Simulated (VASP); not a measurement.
# AlGa3O6 (P1) in VASP: further runs, part 2 of 2

VASP 6.6.1. Earlier steps stand in the parts before.

## Step 3: Single point, PBEsol

Contents of INCAR:

```
PREC     = Accurate       # precision mode
ENCUT    = 700            # plane-wave cutoff, eV
EDIFF    = 1E-6           # SCF threshold, eV
ISMEAR   = -1             # smearing method
SIGMA    = 0.05           # smearing width, eV
LREAL    = Auto         
LASPH    = T              # aspherical terms in the spheres
NELM     = 120            # most SCF steps
ALGO     = Normal         # electronic algorithm
ISIF     = 2              # what is computed and relaxed
LWAVE    = F              # write WAVECAR
LCHARG   = T              # write CHGCAR
GGA      = PS             # functional
LELF     = T              # ELF
LVHAR    = T            
NBANDS   = 534            # bands
ISYM     = -1           
GGA_COMPAT= F            
KPAR     = 1
```

Contents of KPOINTS:

```
explicit points
1
Reciprocal
  0.25000000   0.25000000   0.25000000 1
```

Contents of POSCAR:

```
AlGa3O6
1.0
   12.1612350000      0.0000000000     -0.0068180000
    0.0000000000      9.0456920000      0.0000000000
   -2.7457890000      0.0000000000     11.2016240000
Ga Al O
36 12 72
Direct
    0.4119930000      0.1659660000      0.1040830000
    0.4070770000      0.1695050000      0.6050350000
    0.4098010000      0.4961820000      0.1024470000
    0.4099480000      0.8357610000      0.0997840000
    0.1597770000      0.1660140000      0.6596420000
    0.1579450000      0.4973750000      0.1570590000
[... 112 lines left out ...]
    0.9961720000      0.8326500000      0.1257310000
    0.9940660000      0.8358090000      0.6281640000
```

Potentials or basis: VASP PAW PBE potentials, release 64 (Ga_d, Al, O).

The run is started by

```console
cat potpaw_PBE.64/Ga_d/POTCAR potpaw_PBE.64/Al/POTCAR potpaw_PBE.64/O/POTCAR > POTCAR
mpirun -np 4 vasp_std > vasp.out
```

OUTCAR:

```text
PREC = Accurate
   ENCUT = 700
   EDIFF = 1E-6
   ISMEAR = -1
   LREAL = Auto
   LASPH = T
   NELM = 120
   ISIF = 2
   GGA = PS
   ISYM = -1

 ion  position               nearest neighbor table
   1  0.412  0.166  0.104-  91 1.78  93 1.79  50 1.84  55 1.89
   2  0.407  0.170  0.605-  94 1.80  56 1.82  92 1.83  49 1.84  37 2.98  38 3.06
   3  0.410  0.496  0.102-  93 1.80  57 1.84  52 1.84  95 1.84
   4  0.410  0.836  0.100-  91 1.79  54 1.83  95 1.83  59 1.87
   5  0.160  0.166  0.660-  68 1.93  70 1.93 116 1.95  56 1.96  80 2.07  82 2.07
   6  0.158  0.497  0.157-  69 1.90  71 1.93 117 1.93  57 2.01  81 2.04  83 2.05  39 2.97  43 3.08
[... 40 lines left out ...]
  41  0.657  0.330  0.656- 104 1.88  94 1.93 106 1.97  88 2.00 110 2.03 112 2.12  22 2.96  42 3.06
                            46 3.08  47 3.11  37 3.29
  42  0.660  0.667  0.656- 106 1.88 108 1.92  96 1.92  90 1.98 112 2.05 114 2.09  22 3.03  41 3.06
                            47 3.08  48 3.09  44 3.21  38 3.29  37 3.32
  43  0.340  0.333  0.343-  49 1.91  99 1.96  51 1.96  81 1.99  55 2.06  57 2.08  25 3.01  28 3.05
                            39 3.07   6 3.08  37 3.28
  44  0.589  0.834  0.403- 108 1.79  97 1.83 101 1.84 113 1.92  30 3.00  32 3.03  42 3.21
  45  0.839  0.167  0.343-  73 1.93  61 1.93  75 1.94 109 1.96  87 2.04  85 2.07  35 3.00  36 3.03
                            23 3.06  21 3.07
  46  0.840  0.170  0.844-  76 1.90  74 1.92  62 1.93 110 1.96  88 2.06  86 2.09  47 2.98  48 3.05
                            41 3.08  22 3.10
  47  0.839  0.499  0.842-  76 1.88  78 1.94  64 1.95 112 1.96  88 2.05  90 2.09  46 2.98  48 3.01
                            42 3.08  41 3.11  40 3.32
  48  0.842  0.832  0.845-  78 1.91  66 1.92  74 1.94 114 1.99  90 2.06  86 2.08  47 3.01  46 3.05
                            42 3.09  22 3.13  40 3.30
  49  0.336  0.168  0.445-   2 1.84  43 1.91  25 1.93
  50  0.334  0.168  0.946-   1 1.84  27 1.88  26 1.93
  51  0.333  0.503  0.445-  37 1.84  28 1.94  43 1.96
  52  0.335  0.500  0.944-   3 1.84  29 1.90  27 1.94
  53  0.334  0.833  0.445-  38 1.86  28 1.91  25 1.92
  54  0.336  0.835  0.942-   4 1.83  26 1.90  29 1.92
[... 52 lines left out ...]
 107  0.665  0.830  0.053-  34 1.82  24 1.96  21 1.97
 108  0.664  0.836  0.556-  44 1.79  22 1.88  42 1.92
 109  0.674  0.165  0.283-  30 1.85  45 1.96  21 2.05  23 2.08
 110  0.675  0.169  0.781-  31 1.89  46 1.96  41 2.03  22 2.08
 111  0.672  0.500  0.281-  32 1.82  35 2.01  24 2.01  23 2.05
 112  0.674  0.504  0.781-  33 1.90  47 1.96  42 2.05  41 2.12
 113  0.673  0.833  0.281-  44 1.92  36 2.04  24 2.05  21 2.06
 114  0.674  0.835  0.783-  34 1.84  48 1.99  42 2.09  22 2.10
 115  0.995  0.164  0.128-  15 1.79  17 1.85  39 1.94
 116  0.995  0.168  0.628-  18 1.81  16 1.86   5 1.95
 117  0.995  0.500  0.131-  19 1.82  17 1.84   6 1.93
 118  0.996  0.496  0.630-  18 1.81  20 1.89   7 1.92
 119  0.996  0.833  0.126-  15 1.81  19 1.83   8 1.90
 120  0.994  0.836  0.628-  16 1.74  20 1.83   9 1.96

IMPORTANT INFORMATION: All symmetrisations will be switched off!
NOSYMM: (Re-)initialisation of all symmetry stuff for point group C_1.

----------------------------------------------------------------------------------------

                                     Primitive cell

  volume of cell :    1232.0853

  direct lattice vectors                    reciprocal lattice vectors
    12.161235000  0.000000000 -0.006818000     0.082239793  0.000000000  0.020158962
     0.000000000  9.045692000  0.000000000     0.000000000  0.110549862  0.000000000
    -2.745789000  0.000000000 11.201624000     0.000050056  0.000000000  0.089285040

  length of vectors
    12.161236911  9.045692000 11.533244880     0.084674478  0.110549862  0.089285054
[... 258 lines left out ...]
   number of dos      NEDOS =    301   number of ions     NIONS =    120
   total plane-waves  NPLWV = 864000
   dimension x,y,z NGX =   108 NGY =   80 NGZ =  100
   dimension x,y,z NGXF=   216 NGYF=  160 NGZF=  200
   ions per type =              36  12  72
   NGX,Y,Z   is equivalent  to a cutoff of  14.76, 14.70, 14.41 a.u.
   NGXF,Y,Z  is equivalent  to a cutoff of  29.53, 29.41, 28.83 a.u.
 SYSTEM =  unknown system
   PREC   = accura    normal or accurate (medium, high low for compatibility)
   ISTART =      0    job   : 0-new  1-cont  2-samecut
   ICHARG =      2    charge: 1-file 2-atom 10-const
   ISPIN  =      1    spin polarized calculation?
   LNONCOLLINEAR =      F non collinear calculations
   LSORBIT =      F    spin-orbit coupling
   LASPH  =      T    aspherical Exc in radial PAW
   ENCUT  =  700.0 eV  51.45 Ry    7.17 a.u.  26.24 19.51 24.88*2*pi/ulx,y,z
   NELM   =    120;   NELMIN=  2; NELMDL= -5     # of ELM steps
   EDIFF  = 0.1E-05   stopping-criterion for ELM
   LREAL  =      T    real-space projection
   EDIFFG = 0.1E-04   stopping-criterion for IOM
   NSW    =      0    number of steps for IOM
   IBRION =     -1    ionic relax: 0-MD 1-quasi-New 2-CG
   NFREE  =      0    steps in history (QN), initial steepest desc. (CG)
   ISIF   =      2    stress and relaxation
   ISYM   =     -1    0-nonsym 1-usesym 2-fastsym
   POTIM  = 0.5000    time-step for ionic-motion
   TEBEG  =    0.0;   TEEND  =   0.0 temperature during run
   PSTRESS=    0.0 pullay stress
   NELECT =     936.0000    total number of electrons
   NUPDOWN=      -1.0000    fix difference up-down
   EMIN   =  10.00;   EMAX   =-10.00  energy-range for DOS
   EFERMI =   0.00;   METHOD = LEGACY
   ISMEAR =    -1;   SIGMA  =   0.05  broadening in eV -4-tet -1-fermi 0-gaus
   EFERMI_NEDOS =   21; number of points for ismear=-14 and -15
   IALGO  =     38    algorithm
   IMIX   =      4    mixing-type and parameters
     AMIX     =   0.40;   BMIX     =  1.00
     AMIX_MAG =   1.60;   BMIX_MAG =  1.00
  volume/ion in A,a.u.               =      10.27        69.29
  Fermi-wavevector in a.u.,A,eV,Ry     =   1.493780  2.822834 30.359733  2.231377
  Thomas-Fermi vector in A             =   2.606136
   LORBIT       =      0    0 simple, 1 ext, 2 COOP (PROOUT), +10 PAW based schemes
   GGA     = PS    functional components
   LHFCALC =     F    Hartree Fock is set to
   AEXX    =    0.0000 exact exchange contribution
   IVDW    =     0    specifies the selected vdW correction
   LEPSILON=     F    determine dielectric tensor
   LRPA    =     F    only Hartree local field effects (RPA)
 non-spin polarized calculation
  energy-cutoff  :      700.00
  volume of cell :     1232.09
 maximum number of plane-waves:     51830
 NGX is ok and might be reduce to   108

 number of electron     936.0000001 magnetization

 Free energy of the ion-electron system (eV)
  ---------------------------------------------------
  ext. energy  EPLUGINS =         0.00000000
  ---------------------------------------------------
  free energy    TOTEN  =      -807.28728520 eV

  energy without entropy =     -807.28728520  energy(sigma->0) =     -807.28728520

 E-fermi :   5.3846     XC(G=0): -11.7444

 val. band max:        4.0795334289   @ k =   0.2500   0.2500   0.2500
 cond. band min:       7.6605932529   @ k =   0.2500   0.2500   0.2500
 fundamental gap:      3.5810598240
 Fermi energy:         5.3845710065

 k-point     1 :       0.2500    0.2500    0.2500
  band No.  band energies     occupation
      1     -14.8587      2.00000
      2     -14.7776      2.00000
      3     -14.5764      2.00000
      4     -14.4704      2.00000
      5     -14.4015      2.00000
      6     -14.3430      2.00000
[... 472 lines left out ...]
    479      10.0508      0.00000
    480      10.1384      0.00000
 [bands above 480 left out]

------------------------ aborting loop because EDIFF is reached ----------------------------------------

  FORCE on cell =-STRESS in cart. coord.  units (eV):
  Direction    XX          YY          ZZ          XY          YZ          ZX
  --------------------------------------------------------------------------------------
  -------------------------------------------------------------------------------------
  Total        4.8968031     11.2239724      5.7847133     -0.2166589     -1.3256751      0.0419621
  in kB        6.3676977     14.5954131      7.5223172     -0.2817386     -1.7238795      0.0545666
  external PRESSURE =       9.4951426 kB  Pullay stress =       0.0000000 kB

 VOLUME and BASIS-vectors are now :
 -----------------------------------------------------------------------------
  energy-cutoff  :      700.00
  volume of cell :     1232.09
      direct lattice vectors                 reciprocal lattice vectors
    12.161235000  0.000000000 -0.006818000     0.082239793  0.000000000  0.020158962
     0.000000000  9.045692000  0.000000000     0.000000000  0.110549862  0.000000000
    -2.745789000  0.000000000 11.201624000     0.000050056  0.000000000  0.089285040

 POSITION                                       TOTAL-FORCE (eV/Angst)
 -----------------------------------------------------------------------------------
      4.72455      1.50128      1.16309        -1.273187      0.189856      0.111182
      3.28926      1.53329      6.77460         0.272119     -0.745789     -0.905868
      4.70239      4.48831      1.14478        -0.344655      0.904657     -0.293626
      4.71149      7.56004      1.11495        -0.627516     -0.914426      0.065604
      0.13185      1.50171      7.38797        -0.782405     -0.268573     -0.321777
      1.48956      4.49910      1.75824         0.217083      0.337821      0.065155
[... 112 lines left out ...]
     11.76945      7.53190      1.40160        -0.055576     -0.280893      0.278834
     10.36426      7.56047      7.02968         1.298998     -1.476137      0.319019
 -----------------------------------------------------------------------------------
    total drift:                                0.012741      0.013630     -0.026368

  FREE ENERGIE OF THE ION-ELECTRON SYSTEM (eV)
  ---------------------------------------------------
  free  energy   TOTEN  =      -807.2872852037 eV

  energy  without entropy=     -807.2872852037  energy(sigma->0) =     -807.28728520
```

Wall time 15 min (4 MPI ranks of Intel Xeon Platinum 8559C (Emerald Rapids), shared host); peak memory 0.74 GiB.

Results:

* Free energy: -807.2873 eV
* Pressure: 0.9 GPa
* Largest force: 2.147 eV/Å
* Band gap on the k mesh: 3.58 eV

Forces on the atoms (eV/Å):
```
Ga  -1.273  0.190  0.111
Ga   0.272 -0.746 -0.906
Ga  -0.345  0.905 -0.294
Ga  -0.628 -0.914  0.066
Ga  -0.782 -0.269 -0.322
Ga   0.217  0.338  0.065
Ga   0.048  0.544 -0.437
Ga   0.440  0.061 -0.297
Ga   0.129  0.182  0.453
Ga   0.251 -0.946  0.604
Ga   0.051 -0.612 -0.582
Ga   0.527  0.591 -0.605
Ga  -0.572  0.294  1.029
Ga   0.526  0.584  0.097
Ga  -0.664 -0.326 -0.193
Ga  -0.612  2.057 -0.058
Ga   0.003 -0.186  1.130
Ga  -0.030 -0.025  0.209
Ga  -0.116  0.203 -0.351
Ga   0.937 -0.951 -0.418
Ga   0.116 -0.763 -0.082
Ga  -0.185 -0.270  1.099
Ga  -0.166 -0.432 -0.202
Ga  -0.380  0.765 -0.376
Ga   0.268  0.008 -0.134
Ga  -0.473 -0.635 -0.332
Ga  -0.006  1.098 -0.062
Ga   0.740 -0.441  0.052
Ga   1.180  0.377  0.051
Ga  -0.163 -0.055 -0.043
Ga   0.790 -0.692 -0.427
Ga  -0.432 -0.117  0.527
Ga   1.083  0.703 -0.299
Ga   0.177 -0.419  0.151
Ga   0.056  0.378  0.172
Ga  -0.976  0.329 -0.243
Al  -0.252  0.563 -0.287
Al   0.193  0.014 -0.355
Al   0.160 -0.356 -0.253
Al   0.031  0.243 -0.043
Al   0.180  0.836  0.398
Al  -0.361 -0.118  0.584
Al   0.104  0.347 -0.073
Al   0.067 -0.295 -1.347
Al   0.157 -0.241  0.012
Al   0.215 -0.605 -0.327
Al   0.039  0.394 -0.148
Al  -0.117  0.455 -0.080
O   -0.054  0.777 -0.304
O   -0.013 -0.218  0.173
O    0.696 -1.221  0.939
O   -0.087 -0.465  0.622
O    0.496  0.073  1.655
O   -0.184 -0.172  0.543
O   -0.146  0.605 -0.054
O    0.031  0.215  0.646
O   -0.266 -0.662  0.846
O    1.121 -0.680 -1.581
O    0.233  0.013  0.230
O    0.407 -0.015 -0.713
O   -1.497  0.613 -0.443
O   -1.204  0.699 -0.232
O   -0.466 -0.913 -0.430
O   -0.572  0.744 -0.169
O    0.711 -0.012 -0.005
O   -0.281 -1.136  0.001
O    0.013  1.104  1.589
O    0.125  0.127 -0.514
O   -0.237 -1.113 -0.332
O    0.504  0.071  0.581
O   -0.257 -0.013 -1.480
O    0.110 -0.326  0.190
O   -0.019  0.787 -0.611
O    0.145 -0.100 -1.275
O   -0.254 -1.231 -0.877
O    0.063 -0.232 -1.108
O   -0.249 -0.019  0.048
O    0.438 -0.202 -0.888
O   -0.518  0.646 -0.711
O   -0.335  0.230 -0.229
O    0.065 -0.599  0.376
O    0.460 -0.404 -0.469
O   -0.732  0.263  0.078
O   -1.929  0.232  0.693
O   -0.013  0.487  0.725
O   -0.528  0.008  0.908
O    0.607 -0.462  0.078
O   -0.722  0.007  0.718
O    0.505 -0.337 -0.282
O   -1.211 -0.117  1.253
O    1.125 -0.022  0.206
O   -0.396 -1.204 -0.155
O    0.878 -0.005  0.058
O    0.791  1.244  0.371
O    0.196 -0.157  0.022
O   -0.451  0.518 -0.475
O    0.825 -1.302  0.496
O    0.132  0.548  0.039
O   -1.304  0.336 -0.050
O   -0.946 -0.271 -0.400
O    0.262  1.745  0.304
O   -0.879  0.247 -0.111
O    0.040  0.415  0.702
O    0.125  0.988 -0.085
O    0.254  0.006  0.036
O   -0.086 -0.602  0.764
O    0.020  0.256  0.544
O   -0.327 -1.102 -0.923
O    0.710  0.195  0.041
O    0.151  0.496 -0.019
O    0.369 -0.218 -0.171
O    0.423 -0.344 -0.364
O   -1.072  0.106  1.231
O    0.985 -0.435 -0.602
O    1.543  1.049  0.342
O    0.283 -0.681  0.107
O   -0.126 -0.278  0.019
O   -0.152  1.133  0.056
O   -0.056 -0.281  0.279
O    1.299 -1.476  0.319
```

Caveat: the PAW data sets were made with another functional, which shifts forces and pressure a little; a shifted mesh leaves out Γ, where band edges can lie. A k mesh can miss the band edges.
